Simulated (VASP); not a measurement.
# KNbO3 (Cm) in VASP: a series of runs, part 2 of 3

VASP 6.6.1. The steps go on from the part before.

## Step 3: Single point, PBE

INCAR

```
SYSTEM = KNbO3
PREC = Accurate
ENCUT = 600
EDIFF = 1E-6
ISMEAR = -1
SIGMA = 0.02
LREAL = .False.
LASPH = .True.
NELM = 120
ALGO = Normal
ISIF = 2
LWAVE = .False.
LCHARG = .False.
GGA = PE
NBANDS = 28
GGA_COMPAT = .False.
```

KPOINTS

```
Automatic mesh
0
Gamma
  6 6 6
  0 0 0
```

POSCAR

```
KNbO3
1.0
    3.9960000000     -0.0099900000     -0.0099900000
   -0.0099900000      3.9960000000     -0.0099900000
   -0.0101575000     -0.0101575000      4.0630000000
K Nb O
1 1 3
Direct
    0.0000000000      0.0000000000      0.0180000000
    0.5000000000      0.5000000000      0.5000000000
    0.5000000000      0.5000000000      0.0440000000
    0.5000000000      0.0000000000      0.5400000000
    0.0000000000      0.5000000000      0.5400000000
```

Potentials or basis: VASP PAW PBE potentials, release 64 (K_sv, Nb_sv, O).

Launch:

```bash
$ cat potpaw_PBE.64/K_sv/POTCAR potpaw_PBE.64/Nb_sv/POTCAR potpaw_PBE.64/O/POTCAR > POTCAR
$ mpirun -np 1 vasp_std > vasp.out
```

OUTCAR:

```text
SYSTEM = KNbO3
   PREC = Accurate
   ENCUT = 600
   EDIFF = 1E-6
   ISMEAR = -1
   LREAL = .False.
   LASPH = .True.
   NELM = 120
   ISIF = 2
   GGA = PE

 ion  position               nearest neighbor table
   1  0.000  0.000  0.018-   5 2.78   4 2.78   4 2.79   5 2.79   3 2.82   3 2.82   3 2.83   3 2.83
                             2 3.42
   2  0.500  0.500  0.500-   3 1.85   4 2.00   5 2.00   4 2.01   5 2.01   3 2.21   1 3.42
   3  0.500  0.500  0.044-   2 1.85   2 2.21   1 2.82   1 2.82   1 2.83   1 2.83
   4  0.500  0.000  0.540-   2 2.00   2 2.01   1 2.78   1 2.79
   5  0.000  0.500  0.540-   2 2.00   2 2.01   1 2.78   1 2.79

  LATTYP: Found a base centered monoclinic cell.
 ALAT       =     5.6371048101
 B/A-ratio  =     1.0050062185
 C/A-ratio  =     1.2285339889
 COS(beta)  =    -0.8098246456

  Lattice vectors:

 A1 = (  -3.9960000000,   0.0099900000,   0.0099900000)
 A2 = (   0.0099900000,  -3.9960000000,   0.0099900000)
 A3 = (   3.9758525000,   3.9758525000,   4.0430200000)

Analysis of symmetry for initial positions (statically):
=====================================================================
 Subroutine PRICEL returns:
 Original cell was already a primitive cell.

 Routine SETGRP: Setting up the symmetry group for a
 base centered monoclinic supercell.

 Subroutine GETGRP returns: Found  2 space group operations
 (whereof  2 operations were pure point group operations)
 out of a pool of  4 trial point group operations.

The static configuration has the point symmetry C_1h.

Analysis of symmetry for dynamics (positions and initial velocities):
=====================================================================
 Subroutine PRICEL returns:
 Original cell was already a primitive cell.

 Routine SETGRP: Setting up the symmetry group for a
 base centered monoclinic supercell.

 Subroutine GETGRP returns: Found  2 space group operations
 (whereof  2 operations were pure point group operations)
 out of a pool of  4 trial point group operations.

The dynamic configuration has the point symmetry C_1h.

 Subroutine INISYM returns: Found  2 space group operations
 (whereof  2 operations are pure point group operations),
 and found     1 'primitive' translations

----------------------------------------------------------------------------------------

                                     Primitive cell

  volume of cell :      64.8768

  direct lattice vectors                    reciprocal lattice vectors
     3.996000000 -0.009990000 -0.009990000     0.250253386  0.000627201  0.000627201
    -0.009990000  3.996000000 -0.009990000     0.000627201  0.250253386  0.000627201
    -0.010157500 -0.010157500  4.063000000     0.000616859  0.000616859  0.246126638

  length of vectors
     3.996024975  3.996024975  4.063025394     0.250254958  0.250254958  0.246128184

  position of ions in fractional coordinates (direct lattice)
     0.000000000  0.000000000  0.018000000
     0.500000000  0.500000000  0.500000000
     0.500000000  0.500000000  0.044000000
     0.500000000  0.000000000  0.540000000
     0.000000000  0.500000000  0.540000000

  ion indices of the primitive-cell ions
   primitive index   ion index
                 1           1
                 2           2
                 3           3
[... 27 lines left out ...]
 Found     68 irreducible k-points:

 Following reciprocal coordinates:
            Coordinates               Weight
  0.000000  0.000000  0.000000      1.000000
  0.166667  0.000000  0.000000      4.000000
  0.333333  0.000000  0.000000      4.000000
  0.500000 -0.000000  0.000000      2.000000
  0.166667  0.166667  0.000000      2.000000
  0.333333  0.166667  0.000000      4.000000
[... 16 lines left out ...]
 -0.333333  0.166667  0.166667      4.000000
 -0.166667  0.166667  0.166667      4.000000
 [... further k-points ...]
   k-points           NKPTS =     68   k-points in BZ     NKDIM =     68   number of bands    NBANDS=     28
   number of dos      NEDOS =    301   number of ions     NIONS =      5
   total plane-waves  NPLWV =  32768
   dimension x,y,z NGX =    32 NGY =   32 NGZ =   32
   dimension x,y,z NGXF=    64 NGYF=   64 NGZF=   64
   ions per type =               1   1   3
   NGX,Y,Z   is equivalent  to a cutoff of  13.31, 13.31, 13.09 a.u.
   NGXF,Y,Z  is equivalent  to a cutoff of  26.63, 26.63, 26.19 a.u.
 SYSTEM =  KNbO3
   PREC   = accura    normal or accurate (medium, high low for compatibility)
   ISTART =      0    job   : 0-new  1-cont  2-samecut
   ICHARG =      2    charge: 1-file 2-atom 10-const
   ISPIN  =      1    spin polarized calculation?
   LNONCOLLINEAR =      F non collinear calculations
   LSORBIT =      F    spin-orbit coupling
   LASPH  =      T    aspherical Exc in radial PAW
   ENCUT  =  600.0 eV  44.10 Ry    6.64 a.u.   7.98  7.98  8.11*2*pi/ulx,y,z
   NELM   =    120;   NELMIN=  2; NELMDL= -5     # of ELM steps
   EDIFF  = 0.1E-05   stopping-criterion for ELM
   LREAL  =      F    real-space projection
   EDIFFG = 0.1E-04   stopping-criterion for IOM
   NSW    =      0    number of steps for IOM
   IBRION =     -1    ionic relax: 0-MD 1-quasi-New 2-CG
   NFREE  =      0    steps in history (QN), initial steepest desc. (CG)
   ISIF   =      2    stress and relaxation
   ISYM   =      2    0-nonsym 1-usesym 2-fastsym
   POTIM  = 0.5000    time-step for ionic-motion
   TEBEG  =    0.0;   TEEND  =   0.0 temperature during run
   PSTRESS=    0.0 pullay stress
   NELECT =      40.0000    total number of electrons
   NUPDOWN=      -1.0000    fix difference up-down
   EMIN   =  10.00;   EMAX   =-10.00  energy-range for DOS
   EFERMI =   0.00;   METHOD = LEGACY
   ISMEAR =    -1;   SIGMA  =   0.02  broadening in eV -4-tet -1-fermi 0-gaus
   EFERMI_NEDOS =   21; number of points for ismear=-14 and -15
   IALGO  =     38    algorithm
   IMIX   =      4    mixing-type and parameters
     AMIX     =   0.40;   BMIX     =  1.00
     AMIX_MAG =   1.60;   BMIX_MAG =  1.00
  volume/ion in A,a.u.               =      12.98        87.56
  Fermi-wavevector in a.u.,A,eV,Ry     =   1.393365  2.633078 26.415256  1.941467
  Thomas-Fermi vector in A             =   2.517018
   LORBIT       =      0    0 simple, 1 ext, 2 COOP (PROOUT), +10 PAW based schemes
   GGA     = PE    functional components
   LHFCALC =     F    Hartree Fock is set to
   AEXX    =    0.0000 exact exchange contribution
   IVDW    =     0    specifies the selected vdW correction
   LEPSILON=     F    determine dielectric tensor
   LRPA    =     F    only Hartree local field effects (RPA)
 non-spin polarized calculation
  energy-cutoff  :      600.00
  volume of cell :       64.88
 maximum number of plane-waves:      2204
   NGX = 15   NGY = 15   NGZ = 17

 number of electron      39.9999992 magnetization

 Free energy of the ion-electron system (eV)
  ---------------------------------------------------
  ext. energy  EPLUGINS =         0.00000000
  ---------------------------------------------------
  free energy    TOTEN  =       -38.86792800 eV

  energy without entropy =      -38.86792800  energy(sigma->0) =      -38.86792800

 E-fermi :   3.8269     XC(G=0): -10.7164

 val. band max:        3.2916907067   @ k =   0.5000   0.5000   0.5000
 cond. band min:       4.8637733326   @ k =   0.0000   0.0000   0.0000
 fundamental gap:      1.5720826259
 Fermi energy:         3.8269424479

 k-point     1 :       0.0000    0.0000    0.0000
  band No.  band energies     occupation
      1     -51.6256      2.00000
      2     -27.8055      2.00000
      3     -27.6754      2.00000
      4     -27.6723      2.00000
      5     -24.1611      2.00000
      6     -13.9308      2.00000
[... 733 lines left out ...]
     27      12.1518      0.00000
     28      12.2475      0.00000

 [... further k-points ...]

------------------------ aborting loop because EDIFF is reached ----------------------------------------

  FORCE on cell =-STRESS in cart. coord.  units (eV):
  Direction    XX          YY          ZZ          XY          YZ          ZX
  --------------------------------------------------------------------------------------
  -------------------------------------------------------------------------------------
  Total        0.8634873      0.8634873      1.9728176      0.1914816      0.1791729      0.1791729
  in kB       21.3244040     21.3244040     48.7200677      4.7287671      4.4247973      4.4247973
  external PRESSURE =      30.4562919 kB  Pullay stress =       0.0000000 kB

 VOLUME and BASIS-vectors are now :
 -----------------------------------------------------------------------------
  energy-cutoff  :      600.00
  volume of cell :       64.88
      direct lattice vectors                 reciprocal lattice vectors
     3.996000000 -0.009990000 -0.009990000     0.250253386  0.000627201  0.000627201
    -0.009990000  3.996000000 -0.009990000     0.000627201  0.250253386  0.000627201
    -0.010157500 -0.010157500  4.063000000     0.000616859  0.000616859  0.246126638

 POSITION                                       TOTAL-FORCE (eV/Angst)
 -----------------------------------------------------------------------------------
     -0.00018     -0.00018      0.07313         0.000612      0.000612     -0.018438
      1.98793      1.98793      2.02151         0.007972      0.007972      0.185064
      1.99256      1.99256      0.16878        -0.008676     -0.008676     -0.126467
      1.99251     -0.01048      2.18902        -0.005111      0.005203     -0.020079
     -0.01048      1.99251      2.18902         0.005203     -0.005111     -0.020079
 -----------------------------------------------------------------------------------
    total drift:                                0.000059      0.000059      0.000299

  FREE ENERGIE OF THE ION-ELECTRON SYSTEM (eV)
  ---------------------------------------------------
  free  energy   TOTEN  =       -38.8679280029 eV

  energy  without entropy=      -38.8679280029  energy(sigma->0) =      -38.86792800
```

OSZICAR:

```text
N       E                     dE             d eps       ncg     rms          rms(c)
DAV:   1     0.429160406938E+03    0.42916E+03   -0.24091E+04  3808   0.162E+03
DAV:   2    -0.161645748066E+02   -0.44532E+03   -0.43112E+03  4672   0.499E+02
DAV:   3    -0.468259598207E+02   -0.30661E+02   -0.30488E+02  6184   0.121E+02
DAV:   4    -0.480302219999E+02   -0.12043E+01   -0.12011E+01  6320   0.200E+01
DAV:   5    -0.480534943588E+02   -0.23272E-01   -0.23265E-01  5464   0.242E+00    0.195E+01
DAV:   6    -0.391525366041E+02    0.89010E+01   -0.41205E+01  5784   0.453E+01    0.843E+00
DAV:   7    -0.388948777939E+02    0.25766E+00   -0.36911E+00  5624   0.134E+01    0.462E+00
DAV:   8    -0.388977915917E+02   -0.29138E-02   -0.56229E-01  6372   0.672E+00    0.154E+00
DAV:   9    -0.388681731783E+02    0.29618E-01   -0.10516E-01  5692   0.270E+00    0.582E-01
DAV:  10    -0.388678168815E+02    0.35630E-03   -0.20922E-02  5552   0.106E+00    0.190E-01
DAV:  11    -0.388679091875E+02   -0.92306E-04   -0.16607E-03  5928   0.343E-01    0.540E-02
DAV:  12    -0.388679139555E+02   -0.47681E-05   -0.46742E-04  5560   0.165E-01    0.539E-02
DAV:  13    -0.388679281136E+02   -0.14158E-04   -0.11112E-04  4880   0.647E-02    0.142E-02
DAV:  14    -0.388679279870E+02    0.12659E-06   -0.12983E-05  5692   0.298E-02    0.309E-03
DAV:  15    -0.388679280029E+02   -0.15843E-07   -0.95757E-07  2836   0.771E-03
   1 F= -.38867928E+02 E0= -.38867928E+02  d E =-.378398E-13
```

It took 3.2 min on 1 thread of Intel Xeon 8259CL, shared host; peak memory 0.28 GiB.

What came out:

```yaml
Free_energy: -38.8679 eV
Pressure: 3.0 GPa
Largest_force: 0.185 eV/Å
Band_gap_on_the_k_mesh: 1.57 eV (least direct gap 2.41 eV)
```

Forces in eV/Å, atoms in the order of the input:
```
K    0.001  0.001 -0.018
Nb   0.008  0.008  0.185
O   -0.009 -0.009 -0.126
O   -0.005  0.005 -0.020
O    0.005 -0.005 -0.020
```

Caveat: the cell stands under pressure. Expect the measured gap to be larger: semilocal functionals such as PBE lack the derivative discontinuity.

[end of part 2 of 3]
